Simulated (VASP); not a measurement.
# ZrSi15C15 (a cell with a defect) in VASP: a series of runs

ZrSi15C15 (a cell with a defect) is run at these levels: PBE; tasks: single point.

Program: VASP 6.6.1. These are calculated values, not measurements. Logs are shortened: lines on timing, memory, paths and dates and some standing lists are left out, and cuts for length are marked.

### Step 1. The cell of the first run

The cell holds a defect, 31 atoms: a = 6.188 Å, b = 6.188 Å, c = 10.129 Å, α = 90.00°, β = 90.00°, γ = 120.00°.

### Step 2. Single point, PBE

The input, INCAR:

```
SYSTEM = ZrSi15C15
PREC = Accurate
ENCUT = 520
EDIFF = 1E-6
ISMEAR = -1
SIGMA = 0.01
LREAL = Auto
LASPH = .True.
NELM = 120
ALGO = Normal
ISIF = 2
LWAVE = .False.
LCHARG = .False.
GGA = PE
NBANDS = 87
GGA_COMPAT = .False.
```

The input, KPOINTS:

```
Automatic mesh
0
Gamma
  1 1 1
  0 0 0
```

The input, POSCAR:

```
ZrSi15C15
1.0
    6.1879230300      0.0000000600      0.0000000000
   -3.0939615600      5.3588985100      0.0000000000
    0.0000000000      0.0000000000     10.1287833600
Si Zr C
15 1 15
Direct
    0.3345005342      0.1691254235      0.9394025582
    0.0030054547      0.0053690138      0.6898096002
    0.0001958029     -0.0002192615      0.1872201164
    0.3347816026      0.6689326124      0.9386183574
    0.2034629821      0.7896165564      0.4264016562
   -0.0021586563      0.5062995679      0.6937644681
    0.0010023439      0.4982467936      0.1859342759
    0.8352517387      0.1691276571      0.9394046315
    0.6681950487      0.3357428689      0.4378424182
    0.5042322084      0.0078275358      0.6908480270
    0.5014831516      0.0023549559      0.1869214626
    0.8355630339      0.6704982270      0.9397674589
    0.5867869123      0.7896117004      0.4263936592
    0.5090944930      0.5062999354      0.6937642706
    0.4978657473      0.4982359649      0.1859299319
    0.1573780077      0.3140992477      0.4526848721
    0.3378965567      0.1726110278      0.7512797667
    0.1649202169      0.3292172798      0.2342821359
    0.0004419570      0.0002636736     -0.0006686884
    0.3360013295      0.6713681875      0.7467773504
    0.1678859592      0.8333996215      0.2468770346
   -0.0211284076      0.5088631547      0.5083293637
    0.0016836656      0.5038098771     -0.0021323390
    0.8353516884      0.1726136347      0.7512804578
    0.6682829319      0.3359305940      0.2486087332
    0.5081101558      0.0155798751      0.5029816335
    0.5007427474      0.0008650975     -0.0012657986
    0.8379253079      0.6752159876      0.7534168447
    0.6661136445      0.8333865535      0.2468670630
    0.5306493963      0.5088730386      0.5083289687
    0.5027540318      0.5038059528     -0.0021347085
```

Potentials or basis: VASP PAW PBE potentials, release 64 (Si, Zr_sv, C).

Launch:

```console
> cat potpaw_PBE.64/Si/POTCAR potpaw_PBE.64/Zr_sv/POTCAR potpaw_PBE.64/C/POTCAR > POTCAR
> mpirun -np 1 vasp_gam > vasp.out
```

OUTCAR:

```text
SYSTEM = ZrSi15C15
   PREC = Accurate
   ENCUT = 520
   EDIFF = 1E-6
   ISMEAR = -1
   LREAL = Auto
   LASPH = .True.
   NELM = 120
   ISIF = 2
   GGA = PE

 ion  position               nearest neighbor table
   1  0.335  0.169  0.939-  31 1.89  19 1.89  27 1.89  17 1.91  15 3.06  14 3.08  11 3.08  10 3.08
                             3 3.08  12 3.09   8 3.09   2 3.09   4 3.09   4 3.10   8 3.10  12 3.10
   2  0.003  0.005  0.690-  28 1.88  17 1.90  24 1.90  16 2.92   6 3.07  14 3.07   1 3.09   8 3.09
                            10 3.09  10 3.09  12 3.10  14 3.12   6 3.12
   3  0.000  1.000  0.187-  18 1.83  21 1.89  29 1.89  19 1.90  12 3.07  15 3.08   7 3.08   8 3.08
                             1 3.08  11 3.09  11 3.09   7 3.11  15 3.11  16 3.17
   4  0.335  0.669  0.939-  27 1.88  31 1.88  23 1.88  20 1.94   6 3.07  14 3.07  15 3.08   7 3.08
                            11 3.09   1 3.09   8 3.09  12 3.09  12 3.09   8 3.10   1 3.10  10 3.10
   5  0.203  0.790  0.426-  22 1.80  26 1.86  21 1.87  13 2.37  16 2.82   7 2.91  11 2.93   9 3.09
                             6 3.13  16 3.41
   6  0.998  0.506  0.694-  28 1.86  24 1.88  22 1.88  20 1.89  14 3.02  12 3.04   4 3.07  10 3.07
                             2 3.07   8 3.08  16 3.09   2 3.12  10 3.12   5 3.13   9 3.14
   7  0.001  0.498  0.186-  18 1.85  25 1.89  21 1.90  23 1.91   5 2.91   8 3.06  15 3.07   4 3.08
                            11 3.08  12 3.08   3 3.08   3 3.11  11 3.11   9 3.11  15 3.11  16 3.26
   8  0.835  0.169  0.939-  23 1.89  19 1.89  27 1.89  24 1.91   7 3.06   6 3.08  11 3.08  10 3.08
                             3 3.08  12 3.09   1 3.09   2 3.09   4 3.09   4 3.10   1 3.10  12 3.10
   9  0.668  0.336  0.438-  30 1.81  22 1.81  26 1.84  25 1.92   5 3.09  13 3.09  16 3.10  16 3.10
                            11 3.11  10 3.11   7 3.11  15 3.11   6 3.14  14 3.14
  10  0.504  0.008  0.691-  17 1.88  24 1.88  20 1.89  26 1.90   6 3.07  14 3.07   8 3.08   1 3.08
                             2 3.09   2 3.09   4 3.10   9 3.11  14 3.12   6 3.12
  11  0.501  0.002  0.187-  29 1.89  21 1.89  25 1.89  27 1.91   5 2.93  13 2.93   1 3.08   8 3.08
[... 12 lines left out ...]
  18  0.165  0.329  0.234-   3 1.83   7 1.85  15 1.85  16 2.21
  19  0.000  0.000  0.999-  12 1.87   8 1.89   1 1.89   3 1.90
  20  0.336  0.671  0.747-  10 1.89   6 1.89  14 1.89   4 1.94
  21  0.168  0.833  0.247-   5 1.87  11 1.89   3 1.89   7 1.90
  22  0.979  0.509  0.508-   5 1.80   9 1.81   6 1.88  16 2.08
  23  0.002  0.504  0.998-  12 1.88   4 1.88   8 1.89   7 1.91
  24  0.835  0.173  0.751-  10 1.88   6 1.88   2 1.90   8 1.91
  25  0.668  0.336  0.249-   7 1.89  15 1.89  11 1.89   9 1.92
  26  0.508  0.016  0.503-   9 1.84   5 1.86  13 1.86  10 1.90
  27  0.501  0.001  0.999-   4 1.88   1 1.89   8 1.89  11 1.91
  28  0.838  0.675  0.753-  14 1.86   6 1.86   2 1.88  12 1.89
  29  0.666  0.833  0.247-  13 1.87  11 1.89   3 1.89  15 1.90
  30  0.531  0.509  0.508-  13 1.80   9 1.81  14 1.88  16 2.08
  31  0.503  0.504  0.998-  12 1.88   4 1.88   1 1.89  15 1.91

  LATTYP: Found a hexagonal cell.
 ALAT       =     6.1879230300
 C/A-ratio  =     1.6368631786

  Lattice vectors:

 A1 = (   6.1879230300,   0.0000000600,   0.0000000000)
 A2 = (  -3.0939615600,   5.3588985100,   0.0000000000)
[... 179 lines left out ...]
   IALGO  =     38    algorithm
   IMIX   =      4    mixing-type and parameters
     AMIX     =   0.40;   BMIX     =  1.00
     AMIX_MAG =   1.60;   BMIX_MAG =  1.00
  volume/ion in A,a.u.               =      10.83        73.12
  Fermi-wavevector in a.u.,A,eV,Ry     =   1.199150  2.266065 19.564648  1.437961
  Thomas-Fermi vector in A             =   2.335020
   LORBIT       =      0    0 simple, 1 ext, 2 COOP (PROOUT), +10 PAW based schemes
   GGA     = PE    functional components
   LHFCALC =     F    Hartree Fock is set to
   AEXX    =    0.0000 exact exchange contribution
   IVDW    =     0    specifies the selected vdW correction
   LEPSILON=     F    determine dielectric tensor
   LRPA    =     F    only Hartree local field effects (RPA)
 non-spin polarized calculation
  energy-cutoff  :      520.00
  volume of cell :      335.88
 maximum number of plane-waves:      4519
 NGX is ok and might be reduce to    48
   NGX = 23   NGY = 23   NGZ = 37

 number of electron     132.0000000 magnetization

 Free energy of the ion-electron system (eV)
  ---------------------------------------------------
  ext. energy  EPLUGINS =         0.00000000
  ---------------------------------------------------
  free energy    TOTEN  =      -215.42962672 eV

  energy without entropy =     -215.42962672  energy(sigma->0) =     -215.42962672

 E-fermi :   9.0219     XC(G=0): -11.2304

 val. band max:        8.6461921455   @ k =   0.0000   0.0000   0.0000
 cond. band min:       9.9091674231   @ k =   0.0000   0.0000   0.0000
 fundamental gap:      1.2629752776
 Fermi energy:         9.0218533638

 k-point     1 :       0.0000    0.0000    0.0000
  band No.  band energies     occupation
      1     -39.2137      2.00000
      2     -17.5658      2.00000
      3     -17.4813      2.00000
      4     -17.3577      2.00000
      5      -7.1603      2.00000
      6      -6.0336      2.00000
[... 70 lines left out ...]
     77      12.2775      0.00000
     78      12.4328      0.00000
 [bands above 78 left out]

------------------------ aborting loop because EDIFF is reached ----------------------------------------

  FORCE on cell =-STRESS in cart. coord.  units (eV):
  Direction    XX          YY          ZZ          XY          YZ          ZX
  --------------------------------------------------------------------------------------
  -------------------------------------------------------------------------------------
  Total       27.4628114     28.3174099     -1.4905483     -0.0018829      2.1611307     -0.0010075
  in kB      131.0019791    135.0785499     -7.1101526     -0.0089818     10.3089372     -0.0048058
  external PRESSURE =      86.3234588 kB  Pullay stress =       0.0000000 kB

 VOLUME and BASIS-vectors are now :
 -----------------------------------------------------------------------------
  energy-cutoff  :      520.00
  volume of cell :      335.88
      direct lattice vectors                 reciprocal lattice vectors
     6.187923030  0.000000060  0.000000000     0.161605112  0.093302757  0.000000000
    -3.093961560  5.358898510  0.000000000    -0.000000002  0.186605511  0.000000000
     0.000000000  0.000000000 10.128783360     0.000000000  0.000000000  0.098728541

 POSITION                                       TOTAL-FORCE (eV/Angst)
 -----------------------------------------------------------------------------------
      1.54660      0.90633      9.51500        -0.000666     -0.001656      0.003984
      0.00199      0.02877      6.98693        -0.000444      0.003254      0.002325
     -3.09207      5.35772      1.89631        -0.000047      0.004211      0.002298
      0.00195      3.58474      9.50706        -0.000656     -0.001079      0.008454
     -1.18403      4.23147      4.31893         0.013804     -0.002120      0.004616
      4.60809      2.71321      7.02699         0.003353     -0.003081      0.000237
[... 23 lines left out ...]
      1.70918      2.72700      5.14875         0.013046      0.015866      0.004299
      1.55225      2.69984     10.10716         0.002155     -0.002440     -0.001386
 -----------------------------------------------------------------------------------
    total drift:                               -0.008545     -0.061606      0.007799

  FREE ENERGIE OF THE ION-ELECTRON SYSTEM (eV)
  ---------------------------------------------------
  free  energy   TOTEN  =      -215.4296267185 eV

  energy  without entropy=     -215.4296267185  energy(sigma->0) =     -215.42962672
```

OSZICAR:

```text
N       E                     dE             d eps       ncg     rms          rms(c)
DAV:   1     0.100210470540E+04    0.10021E+04   -0.70509E+04   174   0.147E+03
DAV:   2    -0.122544037896E+03   -0.11246E+04   -0.10442E+04   260   0.308E+02
DAV:   3    -0.247252267549E+03   -0.12471E+03   -0.12276E+03   220   0.981E+01
DAV:   4    -0.252229612609E+03   -0.49773E+01   -0.49570E+01   228   0.202E+01
DAV:   5    -0.252457507026E+03   -0.22789E+00   -0.22781E+00   260   0.377E+00    0.419E+01
DAV:   6    -0.215987257702E+03    0.36470E+02   -0.12723E+02   196   0.281E+01    0.174E+01
DAV:   7    -0.215529147648E+03    0.45811E+00   -0.12210E+01   228   0.871E+00    0.845E+00
DAV:   8    -0.215420047521E+03    0.10910E+00   -0.77691E-01   204   0.277E+00    0.294E+00
DAV:   9    -0.215426107839E+03   -0.60603E-02   -0.11395E-01   212   0.120E+00    0.504E-01
DAV:  10    -0.215428434303E+03   -0.23265E-02   -0.20176E-02   204   0.470E-01    0.342E-01
DAV:  11    -0.215429397706E+03   -0.96340E-03   -0.25722E-03   204   0.178E-01    0.140E-01
DAV:  12    -0.215429592307E+03   -0.19460E-03   -0.48389E-04   212   0.775E-02    0.382E-02
DAV:  13    -0.215429618223E+03   -0.25916E-04   -0.11962E-04   220   0.378E-02    0.147E-02
DAV:  14    -0.215429624584E+03   -0.63611E-05   -0.19565E-05   196   0.147E-02    0.666E-03
DAV:  15    -0.215429626356E+03   -0.17713E-05   -0.25737E-06   164   0.548E-03    0.270E-03
DAV:  16    -0.215429626719E+03   -0.36290E-06   -0.53545E-07   108   0.246E-03
   1 F= -.21542963E+03 E0= -.21542963E+03  d E =0.000000E+00
```

Run time: 2.4 min. Hardware: 1 thread of Intel Xeon 8259CL, shared host; peak memory 0.41 GiB.

What came out:

```
Free energy            : -215.4296 eV
Pressure               : 8.6 GPa
Largest force          : 0.025 eV/Å
Band gap on the k mesh : 1.26 eV
```

Forces in eV/Å, atoms in the order of the input:
```
Si  -0.001 -0.002  0.004
Si   0.000  0.003  0.002
Si   0.000  0.004  0.002
Si  -0.001 -0.001  0.008
Si   0.014 -0.002  0.005
Si   0.003 -0.003  0.000
Si   0.004  0.001  0.004
Si   0.000 -0.001  0.004
Si   0.001 -0.004  0.010
Si   0.000  0.003  0.000
Si   0.000  0.002  0.002
Si   0.000  0.000  0.004
Si  -0.014 -0.001  0.005
Si  -0.001 -0.001  0.000
Si  -0.004  0.002  0.005
Zr   0.000 -0.025 -0.001
C    0.001 -0.003 -0.010
C   -0.001  0.009 -0.006
C    0.003  0.004 -0.004
C   -0.003 -0.008  0.000
C   -0.008 -0.001 -0.003
C   -0.013  0.015  0.002
C   -0.002 -0.002 -0.002
C   -0.002 -0.003 -0.012
C    0.000 -0.007  0.005
C    0.001  0.013 -0.012
C   -0.001 -0.001 -0.003
C   -0.002 -0.005 -0.011
C    0.008  0.000 -0.002
C    0.013  0.016  0.004
C    0.002 -0.002 -0.001
```

Stress tensor (GPa, compression positive):
```
13.10  0.00  0.00
 0.00 13.51  1.03
 0.00  1.03 -0.71
```

Levels at points of the mesh, in eV from the valence-band top:
| k point | band 64 | band 65 | band 66 | band 67 | band 68 | band 69 |
| --- | --- | --- | --- | --- | --- | --- |
| (0.00, 0.00, 0.00) | -0.68 | -0.61 | 0.00 | 1.26 | 1.37 | 1.56 |

Caveat: the k points lie up to 1.17 Å⁻¹ apart.

### Step 3. Single point, PBE

The input, INCAR:

```
SYSTEM = ZrSi15C15
PREC = Accurate ; ENCUT = 520
EDIFF = 1E-6 ; ISMEAR = -1
SIGMA = 0.01 ; LREAL = Auto
LASPH = .TRUE. ; NELM = 120
ALGO = Normal ; ISIF = 2
LWAVE = .FALSE. ; LCHARG = .FALSE.
GGA = PE ; NBANDS = 87
GGA_COMPAT = .FALSE.
```

The input, KPOINTS:

```
Automatic mesh
0
G
  1 1 1
  0 0 0
```

The input, POSCAR:

```
ZrSi15C15
1.0
    6.1879230300      0.0000000600      0.0000000000
   -3.0939615600      5.3588985100      0.0000000000
    0.0000000000      0.0000000000     10.1287833600
Si Zr C
15 1 15
Direct
    0.3340541959      0.1685611284      0.9392906001
   -0.0031437806     -0.0060697175      0.6936703798
    0.0049843652      0.0052178633      0.1858190597
    0.3340571144      0.6677732324      0.9392890204
    0.1674401528      0.8348613025      0.4377126889
   -0.0031391153      0.5052054998      0.6936708734
    0.0049978581      0.5020486943      0.1858174801
    0.8342586125      0.1682690852      0.9385010679
    0.7137140180      0.2995361741      0.4262445791
    0.4953255794     -0.0011927880      0.6907149409
    0.5008368832      0.0015562844      0.1867959786
    0.8326575200      0.6674655143      0.9396444431
    0.7136916987      0.9164271255      0.4262522799
    0.4977941159      0.5000423063      0.6896600265
    0.5034155475      0.5028419487      0.1871206968
    0.1891334943      0.3457038765      0.4526518968
    0.3305646894      0.1651552047      0.7511619836
    0.1740215460      0.3381454204      0.2342085832
   -0.0006491364      0.0003032340     -0.0022596001
    0.3305672068      0.6677013893      0.7511603052
    0.1672718530      0.8347758372      0.2484836441
   -0.0056537856      0.5242023142      0.5082218483
   -0.0006466344      0.5013293301     -0.0022596001
    0.8317932987      0.1670346898      0.7466593698
    0.6698552799      0.3351877175      0.2467610286
    0.4875575218     -0.0050687710      0.5028592101
    0.5023174058      0.0023014002     -0.0013756835
    0.8279090438      0.6650911458      0.7532919531
    0.6698428566      0.8369318716      0.2467637930
    0.9943393436      0.9724207187      0.5082213546
    0.5028839448      0.5025825671     -0.0007645538
```

Potentials or basis: VASP PAW PBE potentials, release 64 (Si, Zr_sv, C).

Launch:

```console
> cat potpaw_PBE.64/Si/POTCAR potpaw_PBE.64/Zr_sv/POTCAR potpaw_PBE.64/C/POTCAR > POTCAR
> mpirun -np 1 vasp_gam > vasp.out
```

It took 2.5 min on 1 thread of Intel Xeon 8259CL, shared host; peak memory 0.41 GiB.

It converged, with:

| Item | Value |
| --- | --- |
| Free energy | -215.4299 eV |
| Pressure | 8.6 GPa |
| Largest force | 0.035 eV/Å |
| Band gap on the k mesh | 1.27 eV |

Forces in eV/Å, atoms in the order of the input:
```
Si   0.001 -0.001  0.002
Si   0.002  0.008 -0.004
Si  -0.001  0.003  0.003
Si  -0.003  0.002  0.000
Si   0.002  0.001  0.009
Si   0.007 -0.001 -0.004
Si   0.000 -0.001  0.003
Si  -0.004 -0.003  0.006
Si  -0.003 -0.005  0.009
Si  -0.001  0.002  0.002
Si   0.002 -0.001  0.002
Si   0.000  0.002  0.004
Si  -0.010  0.003  0.009
Si  -0.001  0.000  0.004
Si   0.001  0.003  0.005
Zr   0.027  0.018 -0.012
C    0.003 -0.003 -0.008
C   -0.008 -0.007 -0.013
C    0.004 -0.007  0.008
C   -0.003  0.001 -0.009
C   -0.001 -0.007  0.009
C   -0.018  0.006  0.002
C    0.001  0.005  0.002
C    0.004  0.003  0.000
C   -0.005  0.002  0.001
C    0.003  0.002 -0.015
C   -0.006 -0.008 -0.004
C    0.017  0.008 -0.010
C   -0.005 -0.010  0.001
C   -0.006 -0.015  0.002
C    0.000 -0.002 -0.004
```

Stress tensor (GPa, compression positive):
```
13.41  0.17 -0.89
 0.17 13.21 -0.52
-0.89 -0.52 -0.71
```

Levels at points of the mesh, in eV from the valence-band top:
```csv
k point,band 62,band 63,band 64,band 65,band 66,band 67,band 68,band 69,band 70,band 71
"(0.00, 0.00, 0.00)",-1.01,-0.85,-0.68,-0.60,0.00,1.27,1.37,1.57,1.73,2.30
```

Caveat: the k points lie up to 1.17 Å⁻¹ apart.

### Step 4. Single point, PBE

The input, INCAR:

```
SYSTEM = ZrSi15C15
  PREC = Accurate
  ENCUT = 520
  EDIFF = 1E-6
  ISMEAR = -1
  SIGMA = 0.01
  LREAL = Auto
  LASPH = .True.
  NELM = 120
  ALGO = Normal
  ISIF = 2
  LWAVE = .False.
  LCHARG = .False.
  GGA = PE
  NBANDS = 87
  NELECT = 130.0
  GGA_COMPAT = .False.
```

The input, KPOINTS:

```
Automatic mesh
0
Gamma
  1 1 1
  0 0 0
```

The input, POSCAR:

```
ZrSi15C15
1.0
    6.1879230300      0.0000000560      0.0000000000
   -3.0939615635      5.3588985120      0.0000000000
    0.0000000000      0.0000000000     10.1287833600
Si Zr C
15 1 15
Direct
    0.3351141550      0.1700830023      0.9412002682
   -0.0013944115     -0.0034681896      0.7217742278
   -0.0002070404     -0.0011162035      0.1848980406
    0.3350446209      0.6693999205      0.9387276456
    0.1793968219      0.8265576321      0.4282698984
    0.0048623768      0.5087308546      0.6913732991
    0.0003211796      0.4945750122      0.1877900300
    0.8356418747      0.1700770253      0.9411993393
    0.6714473659      0.3422072876      0.4330873554
    0.5014102539      0.0021339470      0.6884618369
    0.5020780359      0.0034609052      0.1854248303
    0.8320795364      0.6634669667      0.9444341184
    0.6479204099      0.8266209520      0.4282819342
    0.5045783367      0.5087434341      0.6913747694
    0.4949613245      0.4945987250      0.1877935524
    0.1450963063      0.2894325156      0.4608184003
    0.3340990368      0.1706523821      0.7444065374
    0.1619312281      0.3231543694      0.2434752707
   -0.0003032496     -0.0012900483     -0.0044288435
    0.3367721995      0.6728405982      0.7472331683
    0.1680020514      0.8314516721      0.2430079805
   -0.0047891708      0.5160226555      0.5001381976
    0.0021886562      0.5014352953     -0.0014806773
    0.8372362473      0.1706463899      0.7444263781
    0.6678600251      0.3350439956      0.2463100530
    0.5075489943      0.0144554498      0.5000629648
    0.5025950212      0.0045188487     -0.0052750994
    0.8323505076      0.6639984180      0.7544959475
    0.6641696816      0.8314840974      0.2430097321
    0.5215458630      0.5160830414      0.5001309462
    0.4999397395      0.5014404795     -0.0014870588
```

Launch:

```console
> cat potpaw_PBE.64/Si/POTCAR potpaw_PBE.64/Zr_sv/POTCAR potpaw_PBE.64/C/POTCAR > POTCAR
> mpirun -np 1 vasp_gam > vasp.out
```

Run time: 2.5 min. Hardware: 1 thread of Intel Xeon 8259CL, shared host; peak memory 0.41 GiB.

The run converged. Its results:

```yaml
Free_energy: -233.9663 eV
Largest_force: 0.035 eV/Å
```

Forces in eV/Å, atoms in the order of the input:
```
Si   0.000 -0.006  0.006
Si   0.001  0.003  0.001
Si   0.000 -0.003  0.000
Si   0.000  0.004  0.003
Si   0.006 -0.005  0.002
Si  -0.001 -0.001  0.001
Si  -0.004  0.003  0.006
Si   0.003 -0.007  0.006
Si   0.001 -0.002  0.012
Si   0.000 -0.003  0.005
Si   0.000 -0.003  0.005
Si   0.001  0.002  0.003
Si  -0.006 -0.005  0.001
Si   0.000 -0.001  0.000
Si   0.006  0.001  0.006
Zr   0.000 -0.035 -0.004
C    0.007  0.003  0.000
C   -0.004  0.005 -0.012
C   -0.001 -0.003  0.014
C    0.000 -0.009 -0.003
C   -0.004  0.002 -0.022
C   -0.018  0.024  0.008
C   -0.013 -0.004 -0.001
C   -0.006  0.002 -0.001
C   -0.002 -0.003  0.001
C    0.003  0.016 -0.007
C   -0.001  0.003  0.001
C   -0.001  0.003 -0.022
C    0.005  0.001 -0.022
C    0.017  0.026  0.010
C    0.009 -0.006  0.002
```

Levels at points of the mesh, in eV from the Fermi level:
```
           k point  band 63  band 64  band 65  band 66  band 67  band 68
(0.00, 0.00, 0.00)    -0.52    -0.35    -0.28     1.33     1.58     1.80
```

Caveat: the k points lie up to 1.17 Å⁻¹ apart; the cell carries a net charge on a neutralising background, which shifts energy and pressure; the cell is charged against a uniform background, so pressure and absolute levels hang on convention.

(Continued in part 2 of 3.)
